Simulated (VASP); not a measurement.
# SiTe2S6 (Fm-3m) in VASP: further runs

The runs below take SiTe2S6 through relaxation of cell and atoms, with PBE.

All numbers are computed with VASP 6.6.1; they aren't measurements. Logs are shortened: lines on timing, memory, paths and dates and some standing lists are left out, and cuts for length are marked.

## 1. The cell of the first run

It takes space group Fm-3m (No. 225, cubic). Conventional cell: a = 9.269 Å, b = 9.269 Å, c = 9.269 Å, α = 90.00°, β = 90.00°, γ = 90.00°. Si (site symmetry m-3m) has 6 S at 2.18 Å within 2.9 Å. Within 4.3 Å of Te (site symmetry -43m) lie 12 S at 3.28 Å and 4 Si at 4.01 Å. Within 2.9 Å of S (site symmetry 4mm) lie 1 Si at 2.18 Å.

The cell was generated, and may not be a known phase.

## 2. Relaxation of cell and atoms, PBE

INCAR

```
SYSTEM = SiTe2S6
ALGO = Normal
EDIFF = 1E-7
EDIFFG = -0.04
ENCUT = 500
GGA = PE
GGA_COMPAT = .FALSE.
IBRION = 2
ISIF = 3
ISMEAR = 0
LASPH = .TRUE.
LCHARG = .FALSE.
LREAL = .FALSE.
LWAVE = .FALSE.
NELM = 120
NELMIN = 4
NSW = 90
PREC = Accurate
SIGMA = 0.1
```

KPOINTS

```
k-points
0
G
  4 4 4
  0 0 0
```

POSCAR

```
SiTe2S6
1.0
    0.0000000000      4.6345096000      4.6345096000
    4.6345096000      0.0000000000      4.6345096000
    4.6345096000      4.6345096000      0.0000000000
Si Te S
1 2 6
Direct
    0.0000000000      0.0000000000      0.0000000000
    0.2500000000      0.2500000000      0.2500000000
    0.7500000000      0.7500000000      0.7500000000
    0.7650000000      0.2350000000      0.2350000000
    0.2350000000      0.7650000000      0.2350000000
    0.2350000000      0.7650000000      0.7650000000
    0.7650000000      0.2350000000      0.7650000000
    0.2350000000      0.2350000000      0.7650000000
    0.7650000000      0.7650000000      0.2350000000
```

Potentials or basis: VASP PAW PBE potentials, release 64 (Si, Te, S).

The run is started by

```sh
cat potpaw_PBE.64/Si/POTCAR potpaw_PBE.64/Te/POTCAR potpaw_PBE.64/S/POTCAR > POTCAR
mpirun -np 1 vasp_std > vasp.out
```

OUTCAR:

```text
SYSTEM = SiTe2S6
   EDIFF = 1E-7
   EDIFFG = -0.04
   ENCUT = 500
   GGA = PE
   IBRION = 2
   ISIF = 3
   ISMEAR = 0
   LASPH = .TRUE.
   LREAL = .FALSE.
   NELM = 120
   NELMIN = 4
   NSW = 90
   PREC = Accurate

 ion  position               nearest neighbor table
   1  0.000  0.000  0.000-   4 2.18   5 2.18   6 2.18   7 2.18   8 2.18   9 2.18
   2  0.250  0.250  0.250-
   3  0.750  0.750  0.750-
   4  0.765  0.235  0.235-   1 2.18
   5  0.235  0.765  0.235-   1 2.18
   6  0.235  0.765  0.765-   1 2.18
   7  0.765  0.235  0.765-   1 2.18
   8  0.235  0.235  0.765-   1 2.18
   9  0.765  0.765  0.235-   1 2.18

  LATTYP: Found a face centered cubic cell.
 ALAT       =     9.2690192000

  Lattice vectors:

 A1 = (   0.0000000000,   4.6345096000,   4.6345096000)
 A2 = (   4.6345096000,   0.0000000000,   4.6345096000)
 A3 = (   4.6345096000,   4.6345096000,   0.0000000000)

Analysis of symmetry for initial positions (statically):
=====================================================================
 Subroutine PRICEL returns:
 Original cell was already a primitive cell.

 Routine SETGRP: Setting up the symmetry group for a
 face centered cubic supercell.

 Subroutine GETGRP returns: Found 48 space group operations
 (whereof 48 operations were pure point group operations)
 out of a pool of 48 trial point group operations.

The static configuration has the point symmetry O_h .

Analysis of symmetry for dynamics (positions and initial velocities):
=====================================================================
 Subroutine PRICEL returns:
 Original cell was already a primitive cell.

 Routine SETGRP: Setting up the symmetry group for a
 face centered cubic supercell.

 Subroutine GETGRP returns: Found 48 space group operations
 (whereof 48 operations were pure point group operations)
 out of a pool of 48 trial point group operations.

The dynamic configuration has the point symmetry O_h .

 Subroutine INISYM returns: Found 48 space group operations
 (whereof 48 operations are pure point group operations),
 and found     1 'primitive' translations

----------------------------------------------------------------------------------------

                                     Primitive cell

  volume of cell :     199.0863

  direct lattice vectors                    reciprocal lattice vectors
     0.000000000  4.634509600  4.634509600    -0.107886280  0.107886280  0.107886280
     4.634509600  0.000000000  4.634509600     0.107886280 -0.107886280  0.107886280
     4.634509600  4.634509600  0.000000000     0.107886280  0.107886280 -0.107886280

[... 64 lines left out ...]
   total plane-waves  NPLWV = 110592
   dimension x,y,z NGX =    48 NGY =   48 NGZ =   48
   dimension x,y,z NGXF=    96 NGYF=   96 NGZF=   96
   ions per type =               1   2   6
   NGX,Y,Z   is equivalent  to a cutoff of  12.18, 12.18, 12.18 a.u.
   NGXF,Y,Z  is equivalent  to a cutoff of  24.35, 24.35, 24.35 a.u.
 SYSTEM =  SiTe2S6
   PREC   = accura    normal or accurate (medium, high low for compatibility)
   ISTART =      0    job   : 0-new  1-cont  2-samecut
   ICHARG =      2    charge: 1-file 2-atom 10-const
   ISPIN  =      1    spin polarized calculation?
   LNONCOLLINEAR =      F non collinear calculations
   LSORBIT =      F    spin-orbit coupling
   LASPH  =      T    aspherical Exc in radial PAW
   ENCUT  =  500.0 eV  36.75 Ry    6.06 a.u.  11.95 11.95 11.95*2*pi/ulx,y,z
   NELM   =    120;   NELMIN=  4; NELMDL= -5     # of ELM steps
   EDIFF  = 0.1E-06   stopping-criterion for ELM
   LREAL  =      F    real-space projection
   EDIFFG = -.4E-01   stopping-criterion for IOM
   NSW    =     90    number of steps for IOM
   IBRION =      2    ionic relax: 0-MD 1-quasi-New 2-CG
   NFREE  =      1    steps in history (QN), initial steepest desc. (CG)
   ISIF   =      3    stress and relaxation
   ISYM   =      2    0-nonsym 1-usesym 2-fastsym
   POTIM  = 0.5000    time-step for ionic-motion
   TEBEG  =    0.0;   TEEND  =   0.0 temperature during run
   PSTRESS=    0.0 pullay stress
   NELECT =      52.0000    total number of electrons
   NUPDOWN=      -1.0000    fix difference up-down
   EMIN   =  10.00;   EMAX   =-10.00  energy-range for DOS
   EFERMI =   0.00;   METHOD = LEGACY
   ISMEAR =     0;   SIGMA  =   0.10  broadening in eV -4-tet -1-fermi 0-gaus
   EFERMI_NEDOS =   21; number of points for ismear=-14 and -15
   IALGO  =     38    algorithm
   IMIX   =      4    mixing-type and parameters
     AMIX     =   0.40;   BMIX     =  1.00
     AMIX_MAG =   1.60;   BMIX_MAG =  1.00
  volume/ion in A,a.u.               =      22.12       149.28
  Fermi-wavevector in a.u.,A,eV,Ry     =   1.046475  1.977551 14.899873  1.095110
  Thomas-Fermi vector in A             =   2.181315
   LORBIT       =      0    0 simple, 1 ext, 2 COOP (PROOUT), +10 PAW based schemes
   GGA     = PE    functional components
   LHFCALC =     F    Hartree Fock is set to
   AEXX    =    0.0000 exact exchange contribution
   IVDW    =     0    specifies the selected vdW correction
   LEPSILON=     F    determine dielectric tensor
   LRPA    =     F    only Hartree local field effects (RPA)
 conjugate gradient relaxation of ions
 non-spin polarized calculation
 Gauss-broadening in eV      SIGMA  =   0.10
  energy-cutoff  :      500.00
  volume of cell :      199.09
 maximum number of plane-waves:      5092
   NGX = 23   NGY = 23   NGZ = 23

--------------------------------------- Ionic step        1  -------------------------------------------

 number of electron      52.0000003 magnetization

 Free energy of the ion-electron system (eV)
  ---------------------------------------------------
  ext. energy  EPLUGINS =         0.00000000
  ---------------------------------------------------
  free energy    TOTEN  =       -32.43285550 eV

  energy without entropy =      -32.39483537  energy(sigma->0) =      -32.41384544

 E-fermi :   5.1039     XC(G=0):  -9.7691

 val. band max:        5.0706729558   @ k =   0.5000   0.0000   0.0000
 cond. band min:       5.1559983289   @ k =   0.5000   0.2500   0.0000
 fundamental gap:      0.0853253731
 Fermi energy:         5.1039345256

 k-point     1 :       0.0000    0.0000    0.0000
  band No.  band energies     occupation
      1      -9.8226      2.00000
      2      -7.2328      2.00000
      3      -7.2328      2.00000
      4      -7.2328      2.00000
      5      -6.1474      2.00000
      6      -6.1474      2.00000
[... 475 lines left out ...]
--------------------------------------- Ionic step        6  -------------------------------------------

 number of electron      51.9999993 magnetization

 Free energy of the ion-electron system (eV)
  ---------------------------------------------------
  ext. energy  EPLUGINS =         0.00000000
  ---------------------------------------------------
  free energy    TOTEN  =       -33.13452735 eV

  energy without entropy =      -33.08876595  energy(sigma->0) =      -33.11164665

 E-fermi :   6.7548     XC(G=0): -10.4836

 val. band max:        6.7404439379   @ k =  -0.2500   0.2500   0.0000
 cond. band min:       6.7839768076   @ k =   0.5000   0.2500   0.0000
 fundamental gap:      0.0435328698
 Fermi energy:         6.7548391984

 k-point     1 :       0.0000    0.0000    0.0000
  band No.  band energies     occupation
      1      -8.5507      2.00000
      2      -5.6420      2.00000
      3      -5.6420      2.00000
      4      -5.6420      2.00000
      5      -4.4942      2.00000
      6      -4.4942      2.00000
[... 297 lines left out ...]
  FREE ENERGIE OF THE ION-ELECTRON SYSTEM (eV)
  ---------------------------------------------------
  free  energy   TOTEN  =       -33.1345273547 eV

  energy  without entropy=      -33.0887659526  energy(sigma->0) =      -33.11164665

 reached required accuracy - stopping structural energy minimisation
```

It took 2.7 min on 1 thread of Intel Xeon 6975P-C (Granite Rapids), shared host; peak memory 0.36 GiB.

What came out:

```yaml
Free_energy: -33.1345 eV
Relaxed_volume: 19.29 Å³/atom
Relaxed_cell: a = 6.261 Å, b = 6.261 Å, c = 6.261 Å, α = 60.00°, β = 60.00°, γ = 60.00°
Space_group_after_relaxing_to_0.1_Å: Fm-3m (No. 225)
Energy_gained_by_relaxing: 78.0 meV/atom
Ionic_steps: 6
Pressure_after_relaxing: -0.1 GPa
Largest_force_after_relaxing: 0.006 eV/Å
Band_gap_on_the_k_mesh: zero (bands 26 and 27 overlap by 1.04 eV)
```

Forces on the atoms (eV/Å):
```
Si   0.000  0.000  0.000
Te   0.000  0.000  0.000
Te   0.000  0.000  0.000
S    0.006  0.000  0.000
S    0.000  0.006  0.000
S   -0.006  0.000  0.000
S    0.000 -0.006  0.000
S    0.000  0.000  0.006
S    0.000  0.000 -0.006
```

The path:
| step | energy change (eV) | largest force (eV/Å) | pressure (GPa) | volume (Å³) |
| --- | --- | --- | --- | --- |
| 1 | 0.0000 | 0.9235 | -2.62 | 199.09 |
| 2 | -0.3628 | 0.7766 | -1.57 | 188.85 |
| 3 | -0.6509 | 0.3963 | 2.69 | 169.04 |
| 4 | -0.6566 | 0.4550 | 1.99 | 171.38 |
| 5 | -0.6606 | 0.3724 | -1.89 | 175.81 |
| 6 | -0.7017 | 0.0063 | -0.09 | 173.58 |

Final structure:
```
Si Te S
1.0
     0.00000    4.42749    4.42749
     4.42749    0.00000    4.42749
     4.42749    4.42749    0.00000
Si Te S
1 2 6
Direct
  0.00000 0.00000 0.00000
  0.25000 0.25000 0.25000
  0.75000 0.75000 0.75000
  0.74875 0.25125 0.25125
  0.25125 0.74875 0.25125
  0.25125 0.74875 0.74875
  0.74875 0.25125 0.74875
  0.25125 0.25125 0.74875
  0.74875 0.74875 0.25125
```

Caveat: spin-orbit coupling is left out, which moves the levels of the heavy elements.

## 3. Relaxation of cell and atoms, PBE

This run uses another cell than the first one, of 19.29 Å³/atom.

INCAR

```
SYSTEM = SiTe2S6
PREC = Accurate
ENCUT = 500
EDIFF = 1E-7
ISMEAR = 0
SIGMA = 0.1
LREAL = .False.
LASPH = .True.
NELM = 120
ALGO = Normal
ISIF = 3
LWAVE = .False.
LCHARG = .False.
GGA = PE
IBRION = 2
NSW = 100
EDIFFG = -0.01
GGA_COMPAT = .False.
NELMIN = 4
```

KPOINTS

```
Automatic mesh
0
Gamma
  8 8 8
  0 0 0
```

POSCAR

```
SiTe2S6
1.0
    0.0000000000      4.4280299666      4.4280299666
    4.4280299666      0.0000000000      4.4280299666
    4.4280299666      4.4280299666      0.0000000000
Si Te S
1 2 6
Direct
    0.0000000000      0.0000000000      0.0000000000
    0.2500000000      0.2500000000      0.2500000000
    0.7500000000      0.7500000000      0.7500000000
    0.7485397514      0.2514602486      0.2514602486
    0.2514602486      0.7485397514      0.2514602486
    0.2514602486      0.7485397514      0.7485397514
    0.7485397514      0.2514602486      0.7485397514
    0.2514602486      0.2514602486      0.7485397514
    0.7485397514      0.7485397514      0.2514602486
```

Potentials or basis: VASP PAW PBE potentials, release 64 (Si, Te, S).

The run is started by

```sh
cat potpaw_PBE.64/Si/POTCAR potpaw_PBE.64/Te/POTCAR potpaw_PBE.64/S/POTCAR > POTCAR
mpirun -np 1 vasp_std > vasp.out
```

OUTCAR:

```text
SYSTEM = SiTe2S6
   PREC = Accurate
   ENCUT = 500
   EDIFF = 1E-7
   ISMEAR = 0
   LREAL = .False.
   LASPH = .True.
   NELM = 120
   ISIF = 3
   GGA = PE
   IBRION = 2
   NSW = 100
   EDIFFG = -0.01
   NELMIN = 4

 ion  position               nearest neighbor table
   1  0.000  0.000  0.000-   4 2.23   5 2.23   6 2.23   7 2.23   8 2.23   9 2.23
   2  0.250  0.250  0.250-   4 3.13   5 3.13   8 3.13   6 3.13   7 3.13   8 3.13   5 3.13   6 3.13
                             9 3.13   4 3.13   7 3.13   9 3.13
   3  0.750  0.750  0.750-   5 3.13   6 3.13   8 3.13   4 3.13   7 3.13   8 3.13   4 3.13   5 3.13
                             9 3.13   6 3.13   7 3.13   9 3.13
   4  0.749  0.251  0.251-   1 2.23   2 3.13   2 3.13   3 3.13   3 3.13
   5  0.251  0.749  0.251-   1 2.23   2 3.13   2 3.13   3 3.13   3 3.13
   6  0.251  0.749  0.749-   1 2.23   2 3.13   2 3.13   3 3.13   3 3.13
   7  0.749  0.251  0.749-   1 2.23   2 3.13   2 3.13   3 3.13   3 3.13
   8  0.251  0.251  0.749-   1 2.23   2 3.13   2 3.13   3 3.13   3 3.13
   9  0.749  0.749  0.251-   1 2.23   2 3.13   2 3.13   3 3.13   3 3.13

  LATTYP: Found a face centered cubic cell.
 ALAT       =     8.8560599332

  Lattice vectors:

 A1 = (   0.0000000000,   4.4280299666,   4.4280299666)
 A2 = (   4.4280299666,   0.0000000000,   4.4280299666)
 A3 = (   4.4280299666,   4.4280299666,   0.0000000000)

Analysis of symmetry for initial positions (statically):
=====================================================================
 Subroutine PRICEL returns:
 Original cell was already a primitive cell.

 Routine SETGRP: Setting up the symmetry group for a
 face centered cubic supercell.

 Subroutine GETGRP returns: Found 48 space group operations
 (whereof 48 operations were pure point group operations)
 out of a pool of 48 trial point group operations.

The static configuration has the point symmetry O_h .

Analysis of symmetry for dynamics (positions and initial velocities):
[... 151 lines left out ...]
   LHFCALC =     F    Hartree Fock is set to
   AEXX    =    0.0000 exact exchange contribution
   IVDW    =     0    specifies the selected vdW correction
   LEPSILON=     F    determine dielectric tensor
   LRPA    =     F    only Hartree local field effects (RPA)
 conjugate gradient relaxation of ions
 non-spin polarized calculation
 Gauss-broadening in eV      SIGMA  =   0.10
  energy-cutoff  :      500.00
  volume of cell :      173.64
 maximum number of plane-waves:      4477
 NGX is ok and might be reduce to    48

--------------------------------------- Ionic step        1  -------------------------------------------

 number of electron      51.9999994 magnetization

 Free energy of the ion-electron system (eV)
  ---------------------------------------------------
  ext. energy  EPLUGINS =         0.00000000
  ---------------------------------------------------
  free energy    TOTEN  =       -33.03910146 eV

  energy without entropy =      -33.00038746  energy(sigma->0) =      -33.01974446

------------------------ aborting loop because EDIFF is reached ----------------------------------------

  FORCE on cell =-STRESS in cart. coord.  units (eV):
  Direction    XX          YY          ZZ          XY          YZ          ZX
  --------------------------------------------------------------------------------------
  -------------------------------------------------------------------------------------
  Total       -0.1053086     -0.1053086     -0.1053086      0.0000000     -0.0000000      0.0000000
  in kB       -0.9716563     -0.9716563     -0.9716563      0.0000000     -0.0000000      0.0000000
  external PRESSURE =      -0.9716563 kB  Pullay stress =       0.0000000 kB
[... 73 lines left out ...]
--------------------------------------- Ionic step        3  -------------------------------------------

 number of electron      51.9999994 magnetization

 Free energy of the ion-electron system (eV)
  ---------------------------------------------------
  ext. energy  EPLUGINS =         0.00000000
  ---------------------------------------------------
  free energy    TOTEN  =       -33.03916642 eV

  energy without entropy =      -33.00050128  energy(sigma->0) =      -33.01983385

 E-fermi :   6.7881     XC(G=0): -10.4868

 val. band max:        6.7772316350   @ k =   0.3750   0.0000   0.0000
 cond. band min:       6.7919180725   @ k =   0.5000   0.2500   0.0000
 fundamental gap:      0.0146864375
 Fermi energy:         6.7881179222

 k-point     1 :       0.0000    0.0000    0.0000
  band No.  band energies     occupation
      1      -8.5326      2.00000
      2      -5.6153      2.00000
      3      -5.6153      2.00000
      4      -5.6153      2.00000
      5      -4.4670      2.00000
      6      -4.4670      2.00000
[... 805 lines left out ...]
     30       7.8207      0.00000
     31       8.6775      0.00000

 [... further k-points ...]

------------------------ aborting loop because EDIFF is reached ----------------------------------------

  FORCE on cell =-STRESS in cart. coord.  units (eV):
  Direction    XX          YY          ZZ          XY          YZ          ZX
  --------------------------------------------------------------------------------------
  -------------------------------------------------------------------------------------
  Total       -0.0011580     -0.0011580     -0.0011580      0.0000000      0.0000000     -0.0000000
  in kB       -0.0106971     -0.0106971     -0.0106971      0.0000000      0.0000000     -0.0000000
  external PRESSURE =      -0.0106971 kB  Pullay stress =       0.0000000 kB
[... 24 lines left out ...]
  FREE ENERGIE OF THE ION-ELECTRON SYSTEM (eV)
  ---------------------------------------------------
  free  energy   TOTEN  =       -33.0391664168 eV

  energy  without entropy=      -33.0005012773  energy(sigma->0) =      -33.01983385

 reached required accuracy - stopping structural energy minimisation
```

Wall time 2.8 min (1 thread of Intel Xeon 6975P-C (Granite Rapids), shared host); peak memory 0.41 GiB.

Results:

* Free energy: -33.0392 eV
* Relaxed volume: 19.27 Å³/atom
* Relaxed cell: a = 6.260 Å, b = 6.260 Å, c = 6.260 Å, α = 60.00°, β = 60.00°, γ = 60.00°
* Space group after relaxing (to 0.1 Å): Fm-3m (No. 225)
* Energy gained by relaxing: 0.0 meV/atom
* Ionic steps: 3
* Pressure after relaxing: 0.0 GPa
* Largest force after relaxing: 0.006 eV/Å
* Band gap on the k mesh: zero (bands 26 and 27 overlap by 1.07 eV)

Forces on the atoms (eV/Å):
```
Si   0.000  0.000  0.000
Te   0.000  0.000  0.000
Te   0.000  0.000  0.000
S    0.006  0.000  0.000
S    0.000  0.006  0.000
S   -0.006  0.000  0.000
S    0.000 -0.006  0.000
S    0.000  0.000  0.006
S    0.000  0.000 -0.006
```

Final structure:
```
Si Te S
1.0
     0.00000    4.42630    4.42630
     4.42630    0.00000    4.42630
     4.42630    4.42630    0.00000
Si Te S
1 2 6
Direct
  0.00000 0.00000 0.00000
  0.25000 0.25000 0.25000
  0.75000 0.75000 0.75000
  0.74855 0.25145 0.25145
  0.25145 0.74855 0.25145
  0.25145 0.74855 0.74855
  0.74855 0.25145 0.74855
  0.25145 0.25145 0.74855
  0.74855 0.74855 0.25145
```

Caveat: spin-orbit coupling is left out, which moves the levels of the heavy elements.

The gap in the log of VASP goes by the Fermi energy; the results here count the filled bands.